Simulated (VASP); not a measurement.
# Te (P6_3/mmc) in VASP: notebook, part 2 of 2

VASP 6.6.1. Earlier steps stand in the parts before.

## 4. Single point, revPBE (29.69 Å³/atom)

This run uses another cell than the first one, of 29.69 Å³/atom.

Contents of INCAR:

```
SYSTEM = Te
PREC = Accurate
ENCUT = 520
EDIFF = 1E-6
ISMEAR = -1
SIGMA = 0.1
LREAL = .False.
LASPH = .True.
NELM = 80
ALGO = Normal
ISIF = 2
LWAVE = .False.
LCHARG = .False.
GGA = RE
NBANDS = 13
```

Contents of KPOINTS:

```
regular mesh
0
Gamma
  10 10 8
  0 0 0
```

Contents of POSCAR:

```
Te
1.0
    3.9984107443      0.0000000000      0.0000000000
   -1.9992053721      3.4627252793      0.0000000000
    0.0000000000      0.0000000000      4.2882686290
Te
2
Direct
    0.3333333333      0.6666666667      0.2500000000
    0.6666666667      0.3333333333      0.7500000000
```

Potentials or basis: VASP PAW PBE potentials, release 64 (Te).

Started as:

```console
$ cat potpaw_PBE.64/Te/POTCAR > POTCAR
$ mpirun -np 1 vasp_std > vasp.out
```

OUTCAR:

```text
SYSTEM = Te
   PREC = Accurate
   ENCUT = 520
   EDIFF = 1E-6
   ISMEAR = -1
   LREAL = .False.
   LASPH = .True.
   NELM = 80
   ISIF = 2
   GGA = RE

 ion  position               nearest neighbor table
   1  0.333  0.667  0.250-   2 3.15   2 3.15   2 3.15   2 3.15   2 3.15   2 3.15
   2  0.667  0.333  0.750-   1 3.15   1 3.15   1 3.15   1 3.15   1 3.15   1 3.15

  LATTYP: Found a hexagonal cell.
 ALAT       =     3.9984107443
 C/A-ratio  =     1.0724932738

  Lattice vectors:

 A1 = (   3.9984107443,   0.0000000000,   0.0000000000)
 A2 = (  -1.9992053721,   3.4627252793,   0.0000000000)
 A3 = (   0.0000000000,   0.0000000000,   4.2882686290)

Analysis of symmetry for initial positions (statically):
=====================================================================
 Subroutine PRICEL returns:
 Original cell was already a primitive cell.

 Routine SETGRP: Setting up the symmetry group for a
 hexagonal supercell.

 Subroutine GETGRP returns: Found 24 space group operations
 (whereof 12 operations were pure point group operations)
 out of a pool of 24 trial point group operations.

The static configuration has the point symmetry D_3d.
[... 178 lines left out ...]
      7       8.4862      0.00034
      8      10.5402      0.00000
      9      11.1748      0.00000
     10      13.5012      0.00000
     11      15.5478      0.00000
     12      15.5478      0.00000
     13      16.7608      0.00000
[... 354 lines left out ...]
  band No.  band energies     occupation
      1      -4.6284      2.00000
      2      -3.0122      2.00000
      3       2.9033      2.00000
      4       3.8780      2.00000
      5       5.2538      2.00000
      6       6.1250      2.00000
      7       8.4739      0.00038
      8       9.1134      0.00000
      9      11.2839      0.00000
     10      14.1932      0.00000
     11      15.9742      0.00000
     12      16.4440      0.00000
     13      18.1614      0.00000

 [... further k-points ...]

------------------------ aborting loop because EDIFF is reached ----------------------------------------

  FORCE on cell =-STRESS in cart. coord.  units (eV):
  Direction    XX          YY          ZZ          XY          YZ          ZX
  --------------------------------------------------------------------------------------
  -------------------------------------------------------------------------------------
  Total        1.3501676      1.3501676      2.2061613      0.0000000     -0.0000000      0.0000000
  in kB       36.4343348     36.4343348     59.5333644      0.0000000     -0.0000000      0.0000000
  external PRESSURE =      44.1340113 kB  Pullay stress =       0.0000000 kB

 VOLUME and BASIS-vectors are now :
 -----------------------------------------------------------------------------
  energy-cutoff  :      520.00
  volume of cell :       59.37
      direct lattice vectors                 reciprocal lattice vectors
     3.998410744  0.000000000  0.000000000     0.250099368  0.144394937  0.000000000
    -1.999205372  3.462725279  0.000000000     0.000000000  0.288789875  0.000000000
     0.000000000  0.000000000  4.288268629     0.000000000  0.000000000  0.233194346

 POSITION                                       TOTAL-FORCE (eV/Angst)
 -----------------------------------------------------------------------------------
     -0.00000      2.30848      1.07207         0.000000     -0.000000      0.000000
      1.99921      1.15424      3.21620        -0.000000      0.000000      0.000000
 -----------------------------------------------------------------------------------
    total drift:                               -0.000000      0.000000      0.000000

  FREE ENERGIE OF THE ION-ELECTRON SYSTEM (eV)
  ---------------------------------------------------
  free  energy   TOTEN  =        -5.2289040470 eV

  energy  without entropy=       -5.1931879868  energy(sigma->0) =       -5.21104602
```

It took 14 s on 1 thread of Intel Xeon 6975P-C (Granite Rapids), shared host; peak memory 0.19 GiB.

Results:

```
Free energy            : -5.2289 eV
Pressure               : 4.4 GPa
Band gap on the k mesh : zero (bands 6 and 7 overlap by 1.90 eV)
```

Caveat: the cell stands under pressure; the PAW data sets were made with another functional, which shifts forces and pressure a little; spin-orbit coupling is left out, which moves the levels of the heavy elements.

## 5. Single point, revPBE (30.98 Å³/atom)

This run uses another cell than the first one, of 30.98 Å³/atom.

Contents of INCAR:

```
SYSTEM = Te
  PREC = Accurate
  ENCUT = 520
  EDIFF = 1E-6
  ISMEAR = -1
  SIGMA = 0.1
  LREAL = .FALSE.
  LASPH = .TRUE.
  NELM = 100
  ALGO = Normal
  ISIF = 2
  LWAVE = .FALSE.
  LCHARG = .FALSE.
  GGA = RE
  NBANDS = 13
```

Contents of KPOINTS:

```
Automatic mesh
0
G
  10 10 8
  0 0 0
```

Contents of POSCAR:

```
Te
1.0
    4.0555386161      0.0000000000      0.0000000000
   -2.0277693080      3.5121994676      0.0000000000
    0.0000000000      0.0000000000      4.3495378873
Te
2
Direct
    0.3333333333      0.6666666667      0.2500000000
    0.6666666667      0.3333333333      0.7500000000
```

Started as:

```console
$ cat potpaw_PBE.64/Te/POTCAR > POTCAR
$ mpirun -np 1 vasp_std > vasp.out
```

Wall time 14 s (1 thread of Intel Xeon 6975P-C (Granite Rapids), shared host); peak memory 0.19 GiB.

The run converged. Its results:

| Property | Result |
| --- | --- |
| Free energy | -5.2786 eV |
| Pressure | 1.9 GPa |
| Band gap on the k mesh | zero (bands 6 and 7 overlap by 1.89 eV) |

Stress tensor (GPa, compression positive):
```
1.57 0.00 0.00
0.00 1.57 0.00
0.00 0.00 2.42
```

Levels at points of the mesh, in eV from the Fermi level:
| k point | band 4 | band 5 | band 6 | band 7 | band 8 | band 9 |
| --- | --- | --- | --- | --- | --- | --- |
| (0.00, 0.00, 0.00) | -1.96 | -1.96 | 0.85 | 0.85 | 3.09 | 3.34 |
| (0.50, 0.00, 0.00) | -3.40 | -2.61 | -0.80 | -0.64 | 2.14 | 3.00 |
| (0.00, 0.00, 0.50) | -0.67 | -0.50 | -0.50 | -0.50 | -0.50 | 6.37 |
| (0.50, 0.00, 0.50) | -5.55 | -1.47 | -1.47 | 1.01 | 1.01 | 7.34 |

Caveat: the PAW data sets were made with another functional, which shifts forces and pressure a little; spin-orbit coupling is left out, which moves the levels of the heavy elements.

## 6. Summary

| cell | k mesh | gap on the mesh (eV) | pressure (GPa) |
| --- | --- | --- | --- |
| a = 3.940, b = 3.940, c = 4.225 Å, angles 90.0, 90.0, 120.0°, 2 atoms | 10 × 10 × 8 | none | 7.6 |
| a = 4.111, b = 4.111, c = 4.409 Å, angles 90.0, 90.0, 120.0°, 2 atoms | 11 × 11 × 6 | none | 0.0 |
| a = 3.998, b = 3.998, c = 4.288 Å, angles 90.0, 90.0, 120.0°, 2 atoms | 10 × 10 × 8 | none | 4.4 |
| a = 4.056, b = 4.056, c = 4.350 Å, angles 90.0, 90.0, 120.0°, 2 atoms | 10 × 10 × 8 | none | 1.9 |

Alike in all rows: task single point; level revPBE; potentials or basis VASP PAW PBE potentials, release 64 (Te); no spin polarisation; cutoff (eV) 520; smearing fermi-dirac 0.1 eV.

Caveats: the PAW data sets were made with another functional, which shifts forces and pressure a little; spin-orbit coupling is left out, which moves the levels of the heavy elements; the cell stands under pressure (at least some runs).

Absolute energies hang on the potentials; compare differences alone.
